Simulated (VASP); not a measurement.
The system is Ba.

```xyz
1
Lattice="-2.5065 2.5065 2.5065 2.5065 -2.5065 2.5065 2.5065 2.5065 -2.5065" Properties=species:S:1:pos:R:3 pbc="T T T"
Ba    0.0000    0.0000    0.0000
```

| Quantity | Value |
| --- | --- |
| Program | VASP 6.6.1 |
| Task | relaxation of cell and atoms |
| Functional | PBEsol |
| Potentials or basis | VASP PAW PBE potentials, release 64 (Ba_sv) |
| Cutoff | 500 eV |
| k mesh | 6 × 6 × 6 |
| Occupations | fermi-dirac, width 0.05 eV |
| Spin | no spin polarisation |

At the start: pressure -0.5 GPa; volume 62.99 Å³/atom.

How do energy, volume and symmetry change on relaxing?

Over 3 steps the energy falls by 6.0 meV/atom and the volume is 59.41 Å³/atom (-5.7 %); space group Im-3m (No. 229, to 0.1 Å) before and after.

Step by step:
```
step  energy change (eV)  largest force (eV/Å)  pressure (GPa)  volume (Å³)
   1              0.0000                0.0000           -0.51        62.99
   2             -0.0044                0.0000           -0.27        61.18
   3             -0.0060                0.0000           -0.01        59.41
```

Final structure:
```
Ba
1.0
    -2.45807    2.45807    2.45807
     2.45807   -2.45807    2.45807
     2.45807    2.45807   -2.45807
Ba
1
Cartesian
  0.0000 0.0000 0.0000
```

Caveat: the PAW data sets were made with another functional, which shifts forces and pressure a little.

The PBEsol cell relaxation behind this took 35 s of wall time on one MPI rank of Intel Xeon (Emerald Rapids). Command: `mpirun -np 1 vasp_std > vasp.out`. The host was shared with other jobs.
